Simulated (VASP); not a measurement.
TbMo:

```
Tb Mo
1.0
     0.00000    2.87703    2.87703
     2.87703    0.00000    2.87703
     2.87703    2.87703    0.00000
Tb Mo
1 1
Direct
  0.50000 0.50000 0.50000
  0.00000 0.00000 0.00000
```

The cell was generated, and may not be a known phase.

```yaml
Program: VASP 6.6.1
Task: relaxation of cell and atoms
Functional: PBE
Potentials_or_basis: VASP PAW PBE potentials, release 64 (Tb, Mo_sv)
Cutoff: 690 eV
k_mesh: 16 × 16 × 16
Occupations: gaussian, width 0.1 eV
Spin: no spin polarisation
```

At the start: pressure -7.4 GPa; volume 23.81 Å³/atom.

**Question.** How do energy, volume and symmetry change on relaxing?

**Answer.** Over 3 steps the energy falls by 71.4 meV/atom and the volume is 21.03 Å³/atom (-11.7 %); space group Fm-3m (No. 225, to 0.1 Å) before and after.

Step by step:
| step | energy change (eV) | largest force (eV/Å) | pressure (GPa) | volume (Å³) |
| --- | --- | --- | --- | --- |
| 1 | 0.0000 | 0.0000 | -7.41 | 47.63 |
| 2 | -0.1262 | 0.0000 | 3.36 | 40.43 |
| 3 | -0.1428 | 0.0000 | -0.03 | 42.07 |

Final structure:
```
Tb Mo
1.0
     0.00000    2.76040    2.76040
     2.76040    0.00000    2.76040
     2.76040    2.76040    0.00000
Tb Mo
1 1
Direct
  0.50000 0.50000 0.50000
  0.00000 0.00000 0.00000
```

Caveat: semilocal functionals describe open f shells poorly, which spoils levels, moments and volumes.

Cost: the PBE cell relaxation behind this (2 atoms in its input) needed 74 min of wall time on 4 MPI ranks of AMD EPYC 7R43 (Zen 3). The command was `mpirun -np 4 vasp_std > vasp.out`. The host was shared with other jobs, which can slow a run.
